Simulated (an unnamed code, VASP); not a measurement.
# HgTe in VASP and in the unnamed code

```
Hg Te
1.0
     2.94941   -3.36209    0.00000
     2.94941    3.36209    0.00000
     0.00000    0.00000    5.28678
Hg Te
2 2
Direct
  0.37085 0.62915 0.75000
  0.62915 0.37085 0.25000
  0.82097 0.17903 0.75000
  0.17903 0.82097 0.25000
```

Alike in both runs: functional LDA; k mesh 4 × 4 × 4; no spin polarisation.

The unnamed code relaxed the structure, and its values are those at the end. VASP's run is a single point on that final structure, the one shown.

|  | VASP | unnamed code |
| --- | --- | --- |
| version | VASP 6.6.1 | unnamed code |
| potentials or method | VASP PAW LDA potentials, release 64 (Hg, Te), cutoff 520 eV | plane waves, PAW |
| occupations | gaussian, width 0.1 eV | gaussian |
| valence electrons in the cell | 36 | 72 |

The unnamed code gave:

```
pressure (GPa)                     : 0.0
rms of the force components (eV/Å) : 0.001
```

Task: Estimate VASP's values.

Result: Pressure (GPa): 0.4; rms of the force components (eV/Å): 0.011.

LDA's correlation is that of Perdew and Zunger in VASP and of Perdew and Wang (1992) in the unnamed code. VASP's potentials hold 36 valence electrons a cell and the unnamed code's 72, so a difference there can come from the potentials and not from the codes.

Spin-orbit coupling is off throughout.
